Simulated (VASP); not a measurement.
# Hf2ClO4 in VASP: single point with PBE+D3(BJ)

Aim: the single point of Hf2ClO4 with PBE+D3(BJ).

Program: VASP 6.6.1. These are calculated values, not measurements. Logs are shortened: lines on timing, memory, paths and dates and some standing lists are left out, and cuts for length are marked.

## Step 1: The cell of the first run

The cell holds a slab with vacuum, 7 atoms: a = 3.587 Å, b = 3.587 Å, c = 21.461 Å, α = 90.00°, β = 90.00°, γ = 120.00°.

## Step 2: Single point, PBE+D3(BJ), collinear spin

INCAR

```
SYSTEM = Hf2ClO4
PREC = Accurate
ENCUT = 520
EDIFF = 1E-6
ISMEAR = 0
SIGMA = 0.05
LREAL = .FALSE.
LASPH = .TRUE.
NELM = 200
ALGO = Normal
ISIF = 2
LWAVE = .FALSE.
LCHARG = .FALSE.
ISPIN = 2
MAGMOM = 0 0 0 0 0 0 1
LORBIT = 11
LMAXMIX = 4
LDIPOL = .TRUE.
IDIPOL = 3
DIPOL = 0.5 0.5 0.320
GGA = PE
IVDW = 12
NBANDS = 38
GGA_COMPAT = .FALSE.
NELMDL = -8
```

KPOINTS

```
Automatic mesh
0
G
  9 9 1
  0 0 0
```

POSCAR

```
Hf2ClO4
1.0
    3.5874453701      0.0000000000      0.0000000000
   -1.7937226850      3.1068188252      0.0000000000
    0.0000000000      0.0000000000     21.4612281329
O Hf Cl
4 2 1
Direct
    0.0000000000      0.0000000000      0.1863826234
    0.3333333333      0.6666666667      0.2546251504
    0.6666666667      0.3333333333      0.3182215794
    0.0000000000      0.0000000000      0.3895969085
    0.6666666667      0.3333333333      0.2205038869
    0.3333333333      0.6666666667      0.3527665830
    0.3333333333      0.1666666667      0.5200647448
```

Potentials or basis: VASP PAW PBE potentials, release 64 (O, Hf_pv, Cl).

Command:

```sh
$ cat potpaw_PBE.64/O/POTCAR potpaw_PBE.64/Hf_pv/POTCAR potpaw_PBE.64/Cl/POTCAR > POTCAR
$ mpirun -np 1 vasp_std > vasp.out
```

OUTCAR:

```text
SYSTEM = Hf2ClO4
   PREC = Accurate
   ENCUT = 520
   EDIFF = 1E-6
   ISMEAR = 0
   LREAL = .FALSE.
   LASPH = .TRUE.
   NELM = 200
   ISIF = 2
   ISPIN = 2
   LORBIT = 11
   GGA = PE
   IVDW = 12
   NELMDL = -8
 IVDW          = 12

 ion  position               nearest neighbor table
   1  0.000  0.000  0.186-   5 2.20   5 2.20   5 2.20
   2  0.333  0.667  0.255-   6 2.11   5 2.20   5 2.20   5 2.20
   3  0.667  0.333  0.318-   5 2.10   6 2.20   6 2.20   6 2.20
   4  0.000  0.000  0.390-   6 2.22   6 2.22   6 2.22
   5  0.667  0.333  0.221-   3 2.10   1 2.20   2 2.20   2 2.20   1 2.20   1 2.20   2 2.20   6 3.51
                             6 3.51   6 3.51
   6  0.333  0.667  0.353-   2 2.11   3 2.20   3 2.20   3 2.20   4 2.22   4 2.22   4 2.22   5 3.51
                             5 3.51   5 3.51
   7  0.333  0.167  0.520-

  LATTYP: Found a hexagonal cell.
 ALAT       =     3.5874453701
 C/A-ratio  =     5.9823149676

  Lattice vectors:

 A1 = (   3.5874453701,   0.0000000000,   0.0000000000)
 A2 = (  -1.7937226850,   3.1068188252,   0.0000000000)
 A3 = (   0.0000000000,   0.0000000000,  21.4612281329)

Analysis of symmetry for initial positions (statically):
=====================================================================
 Subroutine PRICEL returns:
 Original cell was already a primitive cell.

 Routine SETGRP: Setting up the symmetry group for a
 hexagonal supercell.

 Subroutine GETGRP returns: Found  2 space group operations
 (whereof  2 operations were pure point group operations)
 out of a pool of 24 trial point group operations.

The static configuration has the point symmetry C_1h.

Analysis of symmetry for dynamics (positions and initial velocities):
=====================================================================
 Subroutine PRICEL returns:
 Original cell was already a primitive cell.

 Routine SETGRP: Setting up the symmetry group for a
 hexagonal supercell.

 Subroutine GETGRP returns: Found  2 space group operations
 (whereof  2 operations were pure point group operations)
 out of a pool of 24 trial point group operations.

The dynamic configuration has the point symmetry C_1h.

Analysis of structural, dynamic, and magnetic symmetry:
=====================================================================
 Subroutine PRICEL returns:
 Original cell was already a primitive cell.

 Routine SETGRP: Setting up the symmetry group for a
 hexagonal supercell.

 Subroutine GETGRP returns: Found  2 space group operations
 (whereof  2 operations were pure point group operations)
 out of a pool of 24 trial point group operations.

The overall configuration has the point symmetry C_1h.

[... 156 lines left out ...]

  energy without entropy =      -60.05692672  energy(sigma->0) =      -60.05939706

 E-fermi :  -2.9893     XC(G=0):  -4.9565

 val. band max:       -3.0040336701   @ k =   0.3333   0.3333   0.0000
 cond. band min:      -2.9804986537   @ k =   0.1111   0.1111   0.0000
 fundamental gap:      0.0235350164
 Fermi energy:        -2.9893294134

 spin component 1

 k-point     1 :       0.0000    0.0000    0.0000
  band No.  band energies     occupation
      1     -33.5473      1.00000
      2     -33.2657      1.00000
      3     -33.0915      1.00000
      4     -33.0912      1.00000
      5     -33.0572      1.00000
      6     -33.0568      1.00000
[... 949 lines left out ...]
     36       4.7859      0.00000
     37       5.9260      0.00000

 [... further k-points ...]

 spin component 2

 k-point     1 :       0.0000    0.0000    0.0000
  band No.  band energies     occupation
      1     -33.5481      1.00000
      2     -33.2671      1.00000
      3     -33.0918      1.00000
      4     -33.0915      1.00000
      5     -33.0575      1.00000
      6     -33.0571      1.00000
[... 949 lines left out ...]
     36       4.7933      0.00000
     37       5.9305      0.00000

 [... further k-points ...]

 [bands above 37 left out]

------------------------ aborting loop because EDIFF is reached ----------------------------------------

 vacuum level on the upper side and lower side of the slab       (xc-potential included)         0.825        -1.304

 Edisp (eV)   -1.09349

 E8    (eV) :    -0.4783

  FORCE on cell =-STRESS in cart. coord.  units (eV):
  Direction    XX          YY          ZZ          XY          YZ          ZX
  --------------------------------------------------------------------------------------
  -------------------------------------------------------------------------------------
  Total      -8.36889    -8.54931    -0.85463     0.15625     0.05117     0.08863
  in kB     -56.05606   -57.26453    -5.72444     1.04656     0.34276     0.59366
  external pressure =      -39.68 kB  Pullay stress =        0.00 kB

 VOLUME and BASIS-vectors are now :
 -----------------------------------------------------------------------------
  energy-cutoff  :      520.00
  volume of cell :      239.20
      direct lattice vectors                 reciprocal lattice vectors
     3.587445370  0.000000000  0.000000000     0.278749889  0.160936324  0.000000000
    -1.793722685  3.106818825  0.000000000     0.000000000  0.321872647  0.000000000
     0.000000000  0.000000000 21.461228133     0.000000000  0.000000000  0.046595656

 POSITION                                       TOTAL-FORCE (eV/Angst)
 -----------------------------------------------------------------------------------
      0.00000      0.00000      4.00000         0.001183      0.000683     -0.498076
     -0.00000      2.07121      5.46457         0.004150      0.002396      0.234618
      1.79372      1.03561      6.82943         0.031018      0.017908     -0.055771
      0.00000      0.00000      8.36123        -0.076239     -0.044017     -0.547063
      1.79372      1.03561      4.73228         0.002025      0.001169      0.524783
     -0.00000      2.07121      7.57080        -0.015297     -0.008832      0.382915
      0.89686      0.51780     11.16123         0.053160      0.030692     -0.041405
 -----------------------------------------------------------------------------------
    total drift:                                0.000005      0.000002     -0.002062

  FREE ENERGIE OF THE ION-ELECTRON SYSTEM (eV)
  ---------------------------------------------------
  free  energy   TOTEN  =       -61.1553544025 eV

  energy  without entropy=      -61.1504137147  energy(sigma->0) =      -61.15288406

 vacuum level on the upper side and lower side of the slab         4.787         2.607

 total charge

# of ion       s       p       d       tot
------------------------------------------
    1        1.556   3.469   0.000   5.025
    2        1.564   3.562   0.000   5.126
    3        1.564   3.557   0.000   5.121
    4        1.561   3.440   0.000   5.000
    5        0.294   6.527   1.361   8.183
    6        0.288   6.512   1.334   8.134
    7        1.625   3.283   0.000   4.908
--------------------------------------------------
tot          8.452  30.349   2.696  41.496

 magnetization (x)

# of ion       s       p       d       tot
------------------------------------------
    1        0.000   0.001   0.000   0.001
    2        0.000   0.003   0.000   0.003
    3        0.000   0.013   0.000   0.013
    4        0.002   0.061   0.000   0.062
    5       -0.000  -0.000  -0.000  -0.000
    6       -0.000  -0.000  -0.001  -0.002
    7        0.015   0.687   0.000   0.701
--------------------------------------------------
tot          0.016   0.763  -0.001   0.778
```

OSZICAR:

```text
N       E                     dE             d eps       ncg     rms          rms(c)
DAV:   1     0.383474591197E+03    0.38347E+03   -0.25256E+04  4176   0.114E+03
DAV:   2    -0.323003501537E+02   -0.41577E+03   -0.40041E+03  5026   0.298E+02
DAV:   3    -0.717672795377E+02   -0.39467E+02   -0.39033E+02  4670   0.879E+01
[... 25 lines left out ...]
DAV:  29    -0.600618565969E+02   -0.22013E-04   -0.14101E-06  3550   0.465E-03    0.902E-04
DAV:  30    -0.600618612736E+02   -0.46768E-05   -0.19622E-07  3456   0.177E-03    0.883E-04
DAV:  31    -0.600618625803E+02   -0.13067E-05   -0.43656E-08  3368   0.720E-04    0.678E-04
DAV:  32    -0.600618666304E+02   -0.40501E-05   -0.15697E-07  3190   0.110E-03    0.364E-04
DAV:  33    -0.600618674066E+02   -0.77622E-06   -0.39438E-08  3406   0.614E-04
   1 F= -.61155354E+02 E0= -.61152884E+02  d E =-.494069E-02  mag=     1.0000
```

stdout:

```text
POSCAR found type information on POSCAR O HfCl
 POSCAR found :  3 types and       7 ions
 scaLAPACK will be used
 LDA part: xc-table for (Slater+PW92), standard interpolation
 POSCAR, INCAR and KPOINTS ok, starting setup
 FFT: planning ... GRIDC
 FFT: planning ... GRID_SOFT
 FFT: planning ... GRID
 WAVECAR not read
 entering main loop
```

Run time: 20 min. Hardware: 1 thread of Intel Xeon Platinum 8488C (Sapphire Rapids), shared host; peak memory 0.64 GiB.

What came out:

| Item | Value |
| --- | --- |
| Free energy | -61.1554 eV |
| Largest force | 0.554 eV/Å |
| Band gap on the k mesh | zero (filled and empty bands overlap) |
| Net moment | 1.00 μB per cell |
| Site moments | O +0.00, +0.01, +0.06 (each value once); Hf -0.00; Cl +0.70 μB |
| Valence electrons inside the program's atomic spheres | O 5.03, 5.13, 5.12, 5.00; Hf 8.18, 8.13; Cl 4.91 |
| Dispersion energy per atom | -0.156 eV |

Forces on the atoms (eV/Å):
```
O    0.001  0.001 -0.498
O    0.004  0.002  0.235
O    0.031  0.018 -0.056
O   -0.076 -0.044 -0.547
Hf   0.002  0.001  0.525
Hf  -0.015 -0.009  0.383
Cl   0.053  0.031 -0.041
```

Levels at points of the mesh, in eV from the Fermi level:
Spin up:
| k point | band 24 | band 25 | band 26 | band 27 | band 28 | band 29 |
| --- | --- | --- | --- | --- | --- | --- |
| (0.00, 0.00, 0.00) | -0.87 | -0.45 | -0.42 | 3.79 | 3.80 | 4.24 |
Spin down:
```csv
k point,band 23,band 24,band 25,band 26,band 27,band 28
"(0.00, 0.00, 0.00)",-1.01,-0.39,0.56,0.65,3.79,3.80
```

Caveat: spin-orbit coupling is left out, which moves the levels of the heavy elements.

The gap in the log of VASP goes by the Fermi energy; the results here count the filled bands.